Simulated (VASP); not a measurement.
Runs of VASP 6.6.1 on ZrO2. The structure is that of space group P4_2/mnm (No. 136), or close to it. The cells are those of the table. 

```csv
cell,gap on the mesh (eV),pressure (GPa),largest force (eV/Å)
"a = 4.868, b = 4.868, c = 3.176 Å, 6 atoms",(c),7.3,0.25
"a = 4.868, b = 4.868, c = 3.094 Å, 6 atoms",(a),16.0,0.59
"a = 4.624, b = 4.624, c = 3.420 Å, 6 atoms",4.15,10.1,0.68
"a = 4.746, b = 4.746, c = 3.176 Å, 6 atoms",(b),19.9,0.27
"a = 4.746, b = 4.746, c = 3.257 Å, 6 atoms",4.26,11.5,0.03
```

Alike in all rows: task single point; level r2SCAN; potentials or basis VASP PAW PBE potentials, release 64 (Zr_sv, O); no spin polarisation; k mesh 6 × 6 × 8; cutoff (eV) 660; smearing gaussian 0.05 eV.

Question: Fill in the values left out.

Answer: (a) 4.34; (b) 4.40; (c) 4.22.

Caveats: the PAW data sets were made with another functional, which shifts forces and pressure a little; the stress differs along the axes, from 4 to 14 GPa (at least some runs); the stress differs along the axes, from 9 to 30 GPa (at least some runs); the stress differs along the axes, from -7 to 18 GPa (at least some runs); the stress differs along the axes, from 18 to 24 GPa (at least some runs); the cell stands under pressure (at least some runs).

A k mesh can miss the band edges, and the runs leave out spin-orbit coupling on Zr.

Cost: 5 timed runs behind this (r2SCAN single point; inputs of 6 atoms) took 7.6 to 12 min of wall time each (median 11 min), on one MPI rank of virtual AMD Turin. Launch command: `mpirun -np 1 vasp_std > vasp.out`. The hosts were shared with other jobs.
